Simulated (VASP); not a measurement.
# Ge: single point with PBEsol

Crystal: Ge.

```xyz
1
Lattice="1.3971 -2.6005 -0.0488 1.3971 2.6005 0.0488 0.0000 0.0506 2.6982" Properties=species:S:1:pos:R:3 pbc="T T T"
Ge    1.3971    0.0000    0.0000
```

This cell differs from its parent crystal: strain +0.0375 x Voigt [0, 0, 0, 1, 0, 0].

- Program: VASP 6.6.1
- Task: single point
- Functional: PBEsol
- Potentials or basis: VASP PAW PBE potentials, release 64 (Ge_d)
- Cutoff: 520 eV
- k mesh: 20 × 20 × 18
- Occupations: gaussian, width 0.15 eV
- Spin: no spin polarisation
- Dipole correction: no
- Further INCAR settings: ALGO = Normal; EDIFF = 1e-06; NBANDS = 13

The pressure is -4.2 GPa and the band gap on the k mesh is zero (bands 7 and 8 overlap by 9.63 eV).

Stress tensor (GPa, compression positive):
```
-3.40  0.00  0.00
 0.00 -4.92 -1.18
 0.00 -1.18 -4.20
```

Levels at points of the mesh, in eV from the Fermi level:
| k point | band 5 | band 6 | band 7 | band 8 | band 9 | band 10 |
| --- | --- | --- | --- | --- | --- | --- |
| (0.00, 0.00, 0.00) | -24.45 | -12.89 | 6.62 | 7.15 | 8.62 | 10.18 |
| (0.50, 0.00, 0.00) | -24.47 | -7.82 | -5.32 | 3.43 | 7.45 | 10.49 |
| (0.50, 0.50, 0.00) | -24.45 | -8.68 | -5.53 | 5.19 | 9.12 | 9.76 |
| (0.00, 0.00, 0.50) | -24.48 | -9.10 | -5.72 | 9.87 | 11.43 | 15.78 |
| (0.50, 0.00, 0.50) | -24.38 | -3.67 | -2.28 | -1.59 | 3.60 | 6.26 |
| (0.50, 0.50, 0.50) | -24.39 | -4.65 | -2.65 | -2.01 | 3.24 | 8.08 |

Run time: 87 s on 1 thread of Intel(R) Xeon(R) 6975P-C (Granite Rapids) (shared host), peak memory 0.51 GiB.

Caveat: the cell differs from its parent crystal (strain +0.0375 x Voigt [0, 0, 0, 1, 0, 0]); the cell stands under tension; the PAW data sets were made with another functional, which shifts forces and pressure a little.
